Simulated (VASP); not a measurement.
Here is a VASP 6.6.1 calculation.

The input INCAR:

```
  PREC = Accurate
  ENCUT = 500
  EDIFF = 1E-6
  ISMEAR = -1
  SIGMA = 0.1
  LREAL = False
  LASPH = True
  NELM = 120
  ALGO = Normal
  ISIF = 2
  LWAVE = False
  LCHARG = True
  GGA = PE
  LELF = True
  LVHAR = True
  NBANDS = 38
  GGA_COMPAT = False
```

Contents of KPOINTS:

```
regular mesh
0
Gamma
  8 8 8
```

Contents of POSCAR:

```
AsPb4
1.0
   -3.5074266966      3.5074266966      3.5074266966
    3.5074266966     -3.5074266966      3.5074266966
    3.5074266966      3.5074266966     -3.5074266966
As Pb
1 4
Direct
    0.0000000000      0.0000000000      0.0000000000
    0.5000000000      0.5000000000      0.5000000000
    0.5000000000      0.0000000000      0.0000000000
    0.0000000000      0.0000000000      0.5000000000
    0.0000000000      0.5000000000      0.0000000000
```

Potentials or basis: VASP PAW PBE potentials, release 64 (As, Pb_d).

Command:

```sh
$ cat potpaw_PBE.64/As/POTCAR potpaw_PBE.64/Pb_d/POTCAR > POTCAR
$ mpirun -np 1 vasp_std > vasp.out
```

Question: Predict the pressure.

Answer: -0.1 GPa.

Question: Predict the band gap on the k mesh.

Answer: Zero (an odd number of electrons rules out a gap without spin polarisation).

Caveat: spin-orbit coupling is left out, which moves the levels of the heavy elements.

The PBE single point behind this (5 atoms in its input) took 2.9 min on one MPI rank of Intel Xeon (Emerald Rapids). The host was shared, so the time is rough.
